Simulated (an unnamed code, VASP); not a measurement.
## SiNi2 in VASP and in the unnamed code

```
CELL_PARAMETERS angstrom
4.92874 0.00000 0.00000
0.00000 3.69733 0.00000
0.00000 0.00000 7.00207
ATOMIC_POSITIONS crystal
Si 0.29080 0.25000 0.61334
Si 0.70920 0.75000 0.38666
Si 0.79080 0.25000 0.88666
Si 0.20920 0.75000 0.11334
Ni 0.45788 0.25000 0.29275
Ni 0.54212 0.75000 0.70725
Ni 0.95788 0.25000 0.20725
Ni 0.04212 0.75000 0.79275
Ni 0.32885 0.25000 0.93955
Ni 0.67115 0.75000 0.06045
Ni 0.82885 0.25000 0.56045
Ni 0.17115 0.75000 0.43955
```

Alike in both runs: task single point; functional PBE; k mesh 4 × 6 × 4; occupations gaussian, width 0.1 eV; no spin polarisation.

|  | VASP | unnamed code |
| --- | --- | --- |
| version | VASP 6.6.1 | unnamed code |
| potentials or method | VASP PAW PBE potentials, release 64 (Si, Ni) | scalar-relativistic, plane waves, PAW |
| plane-wave cutoff (eV) | 520 | 420 |
| valence electrons in the cell | 96 | 160 |

The unnamed code gave:

* gap on the k mesh at the Fermi level (eV): none
* pressure (GPa): 7.9
* traceless stress, the component that is largest in VASP (GPa): 0.68
* rms of the force components (eV/Å): 0.016

Question: Which values does VASP return?

Answer: gap on the k mesh at the Fermi level (eV): none; pressure (GPa): 7.9; traceless stress, the component that is largest in VASP (GPa): 0.76; rms of the force components (eV/Å): 0.013.

Atom by atom the forces differ by 0.006 eV/Å (rms over components). A gap of «none» marks a metal or a gap that the smearing closes. The functional is the same, so the differences come from potentials, cutoffs and numerics. VASP's potentials hold 96 valence electrons a cell and the unnamed code's 160, so a difference there can come from the potentials and not from the codes.

Cost of the runs:

|  | VASP | unnamed code |
| --- | --- | --- |
| wall time | not given | 7.3 s |
| run on | 1 core | 8 threads |
| processor | AMD EPYC 7R43 (Zen 3) | Intel Xeon Platinum 8259CL (Skylake/Cascade Lake) |
| launch command | `mpirun -np 1 vasp_std > vasp.out` | `dft run input.yaml --threads 8 --pin off --max-ram 20480MiB --backend cpu --events-out ev --progress --plain --runs-dir out` |

Each run was timed once on a host shared with other jobs, which can slow it. A time includes anything else that the run computed. The unnamed code was a development build.
